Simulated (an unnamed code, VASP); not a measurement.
## Two plane-wave programs on V2H

INCAR

```
SYSTEM = V2H
PREC = Accurate
ENCUT = 600
EDIFF = 1E-6
ISMEAR = 0
SIGMA = 0.1
LREAL = .FALSE.
LASPH = .TRUE.
NELM = 100
ALGO = Normal
ISIF = 3
LWAVE = .FALSE.
LCHARG = .FALSE.
GGA = PE
IBRION = 2
NSW = 90
EDIFFG = -0.04
```

The input KPOINTS:

```
Automatic mesh
0
G
  6 6 6
  0 0 0
```

The input POSCAR:

```
V2H
1.0
    0.0000000000      3.0619221592      3.0619221592
    3.0619221592      0.0000000000      3.0619221592
    3.0619221592      3.0619221592      0.0000000000
V H
4 2
Direct
    0.6250000000      0.6250000000      0.6250000000
    0.1250000000      0.6250000000      0.6250000000
    0.6250000000      0.6250000000      0.1250000000
    0.6250000000      0.1250000000      0.6250000000
    0.0000000000      0.0000000000      0.0000000000
    0.2500000000      0.2500000000      0.2500000000
```

Input for the unnamed code:

```yaml
crystal:
  lattice:
    - [0.0, 3.0619221592, 3.0619221592]
    - [3.0619221592, 0.0, 3.0619221592]
    - [3.0619221592, 3.0619221592, 0.0]
  atoms:
    - { symbol: V, position: [0.625, 0.625, 0.625] }
    - { symbol: V, position: [0.125, 0.625, 0.625] }
    - { symbol: V, position: [0.625, 0.625, 0.125] }
    - { symbol: V, position: [0.625, 0.125, 0.625] }
    - { symbol: H, position: [0.0, 0.0, 0.0] }
    - { symbol: H, position: [0.25, 0.25, 0.25] }
basis:
  ecutwfc: 420
kpoints:
  mp_grid: { grid: [6, 6, 6] }
hamiltonian:
  xc: pbe
scf:
  occupations: { method: gaussian, width: 0.1 }
  lower_state_search: "off"
output:
  forces: true
  stress: true
  eigenvalues: true
relax:
  adjacent_minimum: "off"
  f_tol: 0.04
  max_steps: 70
  cell: { stress_tol: 0.4 }
```

Alike in both runs: task relaxation of cell and atoms; functional PBE; k mesh 6 × 6 × 6; occupations gaussian, width 0.1 eV; no spin polarisation.

```csv
,VASP,unnamed code
version,VASP 6.6.1,unnamed code
potentials or method,"VASP PAW PBE potentials, release 64 (V_sv, H)","scalar-relativistic, plane waves, PAW"
plane-wave cutoff (eV),600,420
valence electrons in the cell,54,54
```

The unnamed code gave:

- gap on the k mesh at the Fermi level, each at its own relaxed structure (eV): none
- relaxed volume (Å³/atom): 13.07
- relaxed length of the cell vector where the two differ most in proportion (Å): 4.804

Problem. What did VASP give for the same quantities?

Solution. gap on the k mesh at the Fermi level, each at its own relaxed structure (eV): none; relaxed volume (Å³/atom): 13.13; relaxed length of the cell vector where the two differ most in proportion (Å): 4.812.

A gap of «none» marks a metal or a gap that the smearing closes.

Noted on VASP's run: the volume moved by over 15 %.

Time and hardware:

|  | unnamed code | VASP |
| --- | --- | --- |
| wall time | 14 s | not given |
| run on | 1 thread | 1 core |
| processor | Intel Xeon Platinum 8488C (Sapphire Rapids) | Intel Xeon Platinum 8375C (Ice Lake) |
| launch command | `dft run input.yaml --threads 1 --pin off --max-ram 2560MiB --backend cpu --events-out ev --progress --plain --runs-dir out` | `mpirun -np 1 vasp_std > vasp.out` |

Each time is that of a single run on a shared host, so it is rough. The unnamed code's time covers its whole relaxation, of 8 steps. The unnamed code was a development build. These times show the scale of the cost.
